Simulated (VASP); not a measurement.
# BeTe (F-43m) in VASP: further runs

BeTe is run at these levels: PBE; tasks: single point, relaxation of volume and atoms at fixed shape.

Program: VASP 6.6.1. These are calculated values, not measurements. Logs are shortened: lines on timing, memory, paths and dates and some standing lists are left out, and cuts for length are marked.

## (1) The cell of the first run

The structure is cubic, space group F-43m (No. 216). The conventional cell has a = 5.664 Å, b = 5.664 Å, c = 5.664 Å, α = 90.00°, β = 90.00°, γ = 90.00°. Be (site symmetry -43m) has 4 Te at 2.45 Å within 3.2 Å. Within 3.2 Å of Te (site symmetry -43m) lie 4 Be at 2.45 Å.

## (2) Single point, PBE

Input file INCAR:

```
  PREC = Accurate
  ENCUT = 600
  EDIFF = 1E-6
  ISMEAR = -1
  SIGMA = 0.01
  LREAL = False
  LASPH = True
  NELM = 120
  ALGO = Normal
  ISIF = 2
  LWAVE = False
  LCHARG = False
  GGA = PE
  NBANDS = 11
  GGA_COMPAT = False
```

Input file KPOINTS:

```
Automatic mesh
0
Gamma
  7 7 7
```

Input file POSCAR:

```
BeTe
1.0
    0.0000000000      2.8319637175      2.8319637175
    2.8319637175      0.0000000000      2.8319637175
    2.8319637175      2.8319637175      0.0000000000
Be Te
1 1
Direct
    0.0000000000      0.0000000000      0.0000000000
    0.2500000000      0.2500000000      0.2500000000
```

Potentials or basis: VASP PAW PBE potentials, release 64 (Be, Te).

Launch:

```sh
cat potpaw_PBE.64/Be/POTCAR potpaw_PBE.64/Te/POTCAR > POTCAR
mpirun -np 1 vasp_std > vasp.out
```

OUTCAR:

```text
PREC = Accurate
   ENCUT = 600
   EDIFF = 1E-6
   ISMEAR = -1
   LREAL = False
   LASPH = True
   NELM = 120
   ISIF = 2
   GGA = PE

 ion  position               nearest neighbor table
   1  0.000  0.000  0.000-   2 2.45   2 2.45   2 2.45   2 2.45
   2  0.250  0.250  0.250-   1 2.45   1 2.45   1 2.45   1 2.45

  LATTYP: Found a face centered cubic cell.
 ALAT       =     5.6639274350

  Lattice vectors:

 A1 = (   0.0000000000,   2.8319637175,   2.8319637175)
 A2 = (   2.8319637175,   0.0000000000,   2.8319637175)
 A3 = (   2.8319637175,   2.8319637175,   0.0000000000)

Analysis of symmetry for initial positions (statically):
=====================================================================
 Subroutine PRICEL returns:
 Original cell was already a primitive cell.

 Routine SETGRP: Setting up the symmetry group for a
 face centered cubic supercell.

 Subroutine GETGRP returns: Found 24 space group operations
 (whereof 24 operations were pure point group operations)
 out of a pool of 48 trial point group operations.

The static configuration has the point symmetry T_d .

Analysis of symmetry for dynamics (positions and initial velocities):
=====================================================================
 Subroutine PRICEL returns:
 Original cell was already a primitive cell.

 Routine SETGRP: Setting up the symmetry group for a
 face centered cubic supercell.

 Subroutine GETGRP returns: Found 24 space group operations
 (whereof 24 operations were pure point group operations)
 out of a pool of 48 trial point group operations.

The dynamic configuration has the point symmetry T_d .

 Subroutine INISYM returns: Found 24 space group operations
 (whereof 24 operations are pure point group operations),
 and found     1 'primitive' translations

----------------------------------------------------------------------------------------

                                     Primitive cell

  volume of cell :      45.4248

  direct lattice vectors                    reciprocal lattice vectors
     0.000000000  2.831963717  2.831963717    -0.176555934  0.176555934  0.176555934
     2.831963717  0.000000000  2.831963717     0.176555934 -0.176555934  0.176555934
     2.831963717  2.831963717  0.000000000     0.176555934  0.176555934 -0.176555934

  length of vectors
     4.005001497  4.005001497  4.005001497     0.305803849  0.305803849  0.305803849

  position of ions in fractional coordinates (direct lattice)
     0.000000000  0.000000000  0.000000000
     0.250000000  0.250000000  0.250000000

  ion indices of the primitive-cell ions
   primitive index   ion index
                 1           1
                 2           2

----------------------------------------------------------------------------------------

 KPOINTS: Automatic mesh

Automatic generation of k-mesh.
 Grid dimensions read from file:
 generate k-points for:    7    7    7

 Generating k-lattice:

  Cartesian coordinates                     Fractional coordinates (reciprocal lattice)
    -0.025222276  0.025222276  0.025222276     0.142857143  0.000000000  0.000000000
     0.025222276 -0.025222276  0.025222276     0.000000000  0.142857143  0.000000000
     0.025222276  0.025222276 -0.025222276     0.000000000  0.000000000  0.142857143

  Length of vectors
     0.043686264  0.043686264  0.043686264

  Shift w.r.t. Gamma in fractional coordinates (k-lattice)
     0.000000000  0.000000000  0.000000000

 Subroutine IBZKPT returns following result:
 ===========================================

 Found     20 irreducible k-points:

 Following reciprocal coordinates:
            Coordinates               Weight
  0.000000  0.000000  0.000000      1.000000
  0.142857  0.000000  0.000000      8.000000
  0.285714  0.000000  0.000000      8.000000
  0.428571  0.000000  0.000000      8.000000
  0.142857  0.142857  0.000000      6.000000
  0.285714  0.142857  0.000000     24.000000
[... 12 lines left out ...]
 -0.428571  0.428571  0.142857     24.000000
 -0.285714  0.428571  0.142857     24.000000
   k-points           NKPTS =     20   k-points in BZ     NKDIM =     20   number of bands    NBANDS=     11
   number of dos      NEDOS =    301   number of ions     NIONS =      2
   total plane-waves  NPLWV =  32768
   dimension x,y,z NGX =    32 NGY =   32 NGZ =   32
   dimension x,y,z NGXF=    64 NGYF=   64 NGZF=   64
   ions per type =               1   1
   NGX,Y,Z   is equivalent  to a cutoff of  13.28, 13.28, 13.28 a.u.
   NGXF,Y,Z  is equivalent  to a cutoff of  26.57, 26.57, 26.57 a.u.
 SYSTEM =  unknown system
   PREC   = accura    normal or accurate (medium, high low for compatibility)
   ISTART =      0    job   : 0-new  1-cont  2-samecut
   ICHARG =      2    charge: 1-file 2-atom 10-const
   ISPIN  =      1    spin polarized calculation?
   LNONCOLLINEAR =      F non collinear calculations
   LSORBIT =      F    spin-orbit coupling
   LASPH  =      T    aspherical Exc in radial PAW
   ENCUT  =  600.0 eV  44.10 Ry    6.64 a.u.   8.00  8.00  8.00*2*pi/ulx,y,z
   NELM   =    120;   NELMIN=  2; NELMDL= -5     # of ELM steps
   EDIFF  = 0.1E-05   stopping-criterion for ELM
   LREAL  =      F    real-space projection
   EDIFFG = 0.1E-04   stopping-criterion for IOM
   NSW    =      0    number of steps for IOM
   IBRION =     -1    ionic relax: 0-MD 1-quasi-New 2-CG
   NFREE  =      0    steps in history (QN), initial steepest desc. (CG)
   ISIF   =      2    stress and relaxation
   ISYM   =      2    0-nonsym 1-usesym 2-fastsym
   POTIM  = 0.5000    time-step for ionic-motion
   TEBEG  =    0.0;   TEEND  =   0.0 temperature during run
   PSTRESS=    0.0 pullay stress
   NELECT =       8.0000    total number of electrons
   NUPDOWN=      -1.0000    fix difference up-down
   EMIN   =  10.00;   EMAX   =-10.00  energy-range for DOS
   EFERMI =   0.00;   METHOD = LEGACY
   ISMEAR =    -1;   SIGMA  =   0.01  broadening in eV -4-tet -1-fermi 0-gaus
   EFERMI_NEDOS =   21; number of points for ismear=-14 and -15
   IALGO  =     38    algorithm
   IMIX   =      4    mixing-type and parameters
     AMIX     =   0.40;   BMIX     =  1.00
     AMIX_MAG =   1.60;   BMIX_MAG =  1.00
  volume/ion in A,a.u.               =      22.71       153.27
  Fermi-wavevector in a.u.,A,eV,Ry     =   0.917643  1.734094 11.457043  0.842069
  Thomas-Fermi vector in A             =   2.042635
   LORBIT       =      0    0 simple, 1 ext, 2 COOP (PROOUT), +10 PAW based schemes
   GGA     = PE    functional components
   LHFCALC =     F    Hartree Fock is set to
   AEXX    =    0.0000 exact exchange contribution
   IVDW    =     0    specifies the selected vdW correction
   LEPSILON=     F    determine dielectric tensor
   LRPA    =     F    only Hartree local field effects (RPA)
 non-spin polarized calculation
  energy-cutoff  :      600.00
  volume of cell :       45.42
 maximum number of plane-waves:      1532
   NGX = 15   NGY = 15   NGZ = 15

 number of electron       8.0000000 magnetization

 Free energy of the ion-electron system (eV)
  ---------------------------------------------------
  ext. energy  EPLUGINS =         0.00000000
  ---------------------------------------------------
  free energy    TOTEN  =        -7.62316874 eV

  energy without entropy =       -7.62316874  energy(sigma->0) =       -7.62316874

 E-fermi :   5.1539     XC(G=0):  -8.9884

 val. band max:        4.9085461001   @ k =   0.0000   0.0000   0.0000
 cond. band min:       6.9741491151   @ k =   0.4286   0.4286   0.0000
 fundamental gap:      2.0656030150
 Fermi energy:         5.1539035531

 k-point     1 :       0.0000    0.0000    0.0000
  band No.  band energies     occupation
      1      -7.2778      2.00000
      2       4.9085      2.00000
      3       4.9085      2.00000
      4       4.9085      2.00000
      5       8.5317      0.00000
      6       8.5317      0.00000
      7       8.5317      0.00000
      8       8.6066      0.00000
      9      13.1996      0.00000
     10      15.1174      0.00000
     11      15.1174      0.00000

 k-point     2 :       0.1429    0.0000    0.0000
  band No.  band energies     occupation
      1      -7.0908      2.00000
      2       3.3323      2.00000
      3       4.6224      2.00000
      4       4.6224      2.00000
      5       8.3853      0.00000
      6       8.9496      0.00000
      7       8.9496      0.00000
      8      10.2063      0.00000
      9      13.7187      0.00000
     10      14.0996      0.00000
     11      14.0996      0.00000

 k-point     3 :       0.2857    0.0000    0.0000
  band No.  band energies     occupation
      1      -6.5938      2.00000
      2       1.1389      2.00000
      3       4.1412      2.00000
      4       4.1412      2.00000
      5       8.1227      0.00000
      6       9.4718      0.00000
      7       9.4718      0.00000
      8      12.2836      0.00000
      9      13.9711      0.00000
     10      14.1007      0.00000
     11      14.1007      0.00000

 k-point     4 :       0.4286    0.0000    0.0000
  band No.  band energies     occupation
      1      -6.0681      2.00000
      2      -0.3135      2.00000
      3       3.8432      2.00000
      4       3.8432      2.00000
      5       7.9604      0.00000
      6       9.5178      0.00000
      7       9.5178      0.00000
      8      12.7527      0.00000
      9      15.2289      0.00000
     10      15.6626      0.00000
     11      15.6626      0.00000

 k-point     5 :       0.1429    0.1429    0.0000
  band No.  band energies     occupation
      1      -7.0280      2.00000
      2       3.5690      2.00000
      3       4.1233      2.00000
      4       4.1233      2.00000
      5       8.0697      0.00000
      6       9.6987      0.00000
      7       9.6987      0.00000
      8       9.7513      0.00000
      9      12.8470      0.00000
     10      14.2170      0.00000
     11      15.4324      0.00000
[... 155 lines left out ...]
 k-point    17 :       0.4286    0.2857    0.1429
  band No.  band energies     occupation
      1      -6.1968      2.00000
      2       0.9859      2.00000
      3       2.3541      2.00000
      4       3.4055      2.00000
      5       8.6286      0.00000
      6       9.8195      0.00000
      7      10.1419      0.00000
      8      11.7411      0.00000
      9      14.3386      0.00000
     10      15.6083      0.00000
     11      16.6322      0.00000

 k-point    18 :      -0.4286    0.2857    0.1429
  band No.  band energies     occupation
      1      -5.7598      2.00000
      2       0.1427      2.00000
      3       1.8417      2.00000
      4       2.9284      2.00000
      5       9.1294      0.00000
      6       9.5382      0.00000
      7      11.1840      0.00000
      8      12.3283      0.00000
      9      13.9523      0.00000
     10      15.8233      0.00000
     11      17.2998      0.00000

 k-point    19 :      -0.4286    0.4286    0.1429
  band No.  band energies     occupation
      1      -5.5851      2.00000
      2       0.2364      2.00000
      3       1.7948      2.00000
      4       2.1791      2.00000
      5       8.2679      0.00000
      6       8.9417      0.00000
      7      11.8107      0.00000
      8      13.5364      0.00000
      9      15.2322      0.00000
     10      16.5774      0.00000
     11      17.7932      0.00000

 k-point    20 :      -0.2857    0.4286    0.1429
  band No.  band energies     occupation
      1      -5.5138      2.00000
      2       0.3531      2.00000
      3       1.1366      2.00000
      4       2.2733      2.00000
      5       8.8706      0.00000
      6      10.8764      0.00000
      7      11.1327      0.00000
      8      11.6224      0.00000
      9      14.6512      0.00000
     10      16.1412      0.00000
     11      17.8393      0.00000

------------------------ aborting loop because EDIFF is reached ----------------------------------------

  FORCE on cell =-STRESS in cart. coord.  units (eV):
  Direction    XX          YY          ZZ          XY          YZ          ZX
  --------------------------------------------------------------------------------------
  -------------------------------------------------------------------------------------
  Total        0.0403566      0.0403566      0.0403566     -0.0000000      0.0000000      0.0000000
  in kB        1.4234163      1.4234163      1.4234163     -0.0000000      0.0000000      0.0000000
  external PRESSURE =       1.4234163 kB  Pullay stress =       0.0000000 kB

 VOLUME and BASIS-vectors are now :
 -----------------------------------------------------------------------------
  energy-cutoff  :      600.00
  volume of cell :       45.42
      direct lattice vectors                 reciprocal lattice vectors
     0.000000000  2.831963717  2.831963717    -0.176555934  0.176555934  0.176555934
     2.831963717  0.000000000  2.831963717     0.176555934 -0.176555934  0.176555934
     2.831963717  2.831963717  0.000000000     0.176555934  0.176555934 -0.176555934

 POSITION                                       TOTAL-FORCE (eV/Angst)
 -----------------------------------------------------------------------------------
      0.00000      0.00000      0.00000        -0.000000     -0.000000     -0.000000
      1.41598      1.41598      1.41598         0.000000      0.000000      0.000000
 -----------------------------------------------------------------------------------
    total drift:                                0.000000      0.000000      0.000000

  FREE ENERGIE OF THE ION-ELECTRON SYSTEM (eV)
  ---------------------------------------------------
  free  energy   TOTEN  =        -7.6231687444 eV

  energy  without entropy=       -7.6231687444  energy(sigma->0) =       -7.62316874
```

It took 9.4 s on 1 thread of AMD EPYC 7R13 (Zen 3), shared host; peak memory 0.15 GiB.

Results:

```yaml
Free_energy: -7.6232 eV
Pressure: 0.1 GPa
Band_gap_on_the_k_mesh: 2.07 eV (least direct gap 3.62 eV)
```

Levels at points of the mesh, in eV from the valence-band top:
```csv
k point,band 1,band 2,band 3,band 4,band 5,band 6,band 7,band 8,band 9
"(0.00, 0.00, 0.00)",-12.19,0.00,0.00,0.00,3.62,3.62,3.62,3.70,8.29
```

Caveat: spin-orbit coupling is left out, which moves the levels of the heavy elements; an odd mesh through Γ misses points on the zone boundary, where band edges can lie.

## (3) Relaxation of volume and atoms at fixed shape, PBE

This run uses another cell than the first one, of 21.25 Å³/atom.

Input file INCAR:

```
PREC = Accurate
ENCUT = 600
EDIFF = 1E-7
ISMEAR = -1
SIGMA = 0.01
LREAL = F
LASPH = T
NELM = 120
ALGO = Normal
ISIF = 8
LWAVE = F
LCHARG = F
GGA = PE
IBRION = 2
NSW = 80
EDIFFG = -0.03
GGA_COMPAT = F
NELMIN = 4
```

Input file KPOINTS:

```
regular mesh
0
Gamma
  7 7 7
```

Input file POSCAR:

```
BeTe
1.0
    0.0000000000      2.7700000000      2.7700000000
    2.7700000000      0.0000000000      2.7700000000
    2.7700000000      2.7700000000      0.0000000000
Be Te
1 1
Direct
    0.0000000000      0.0000000000      0.0000000000
    0.2500000000      0.2500000000      0.2500000000
```

Potentials or basis: VASP PAW PBE potentials, release 64 (Be, Te).

Launch:

```sh
cat potpaw_PBE.64/Be/POTCAR potpaw_PBE.64/Te/POTCAR > POTCAR
mpirun -np 1 vasp_std > vasp.out
```

Run time: 17 s. Hardware: 1 thread of AMD EPYC 7R13 (Zen 3), shared host; peak memory 0.16 GiB.

The run converged. Its results:

```yaml
Free_energy: -7.6231 eV
Relaxed_volume: 22.76 Å³/atom
Relaxed_cell: a = 4.008 Å, b = 4.008 Å, c = 4.008 Å, α = 60.00°, β = 60.00°, γ = 60.00°
Space_group_after_relaxing_to_0.1_Å: F-43m (No. 216)
Energy_gained_by_relaxing: 19.9 meV/atom
Ionic_steps: 3
Pressure_after_relaxing: 0.0 GPa
Band_gap_on_the_k_mesh: 2.07 eV (least direct gap 3.62 eV)
```

The path:
```tsv
step	energy change (eV)	largest force (eV/Å)	pressure (GPa)	volume (Å³)
1	0.0000	0.0000	4.47	42.51
2	-0.0379	0.0000	-0.86	46.26
3	-0.0398	0.0000	0.01	45.53
```

Final structure:
```cif
data_structure
_symmetry_space_group_name_H-M 'P 1'
_symmetry_Int_Tables_number 1
_cell_length_a 4.0080
_cell_length_b 4.0080
_cell_length_c 4.0080
_cell_angle_alpha 60.000
_cell_angle_beta 60.000
_cell_angle_gamma 60.000
_cell_volume 45.53
loop_
_atom_site_label
_atom_site_type_symbol
_atom_site_fract_x
_atom_site_fract_y
_atom_site_fract_z
_atom_site_occupancy
Be1 Be 0.00000 0.00000 0.00000 1
Te1 Te 0.25000 0.25000 0.25000 1
```

Levels at points of the mesh, in eV from the valence-band top:
```tsv
k point	band 2	band 3	band 4	band 5	band 6	band 7
(0.00, 0.00, 0.00)	0.00	0.00	0.00	3.62	3.62	3.62
```

Caveat: spin-orbit coupling is left out, which moves the levels of the heavy elements; an odd mesh through Γ misses points on the zone boundary, where band edges can lie.
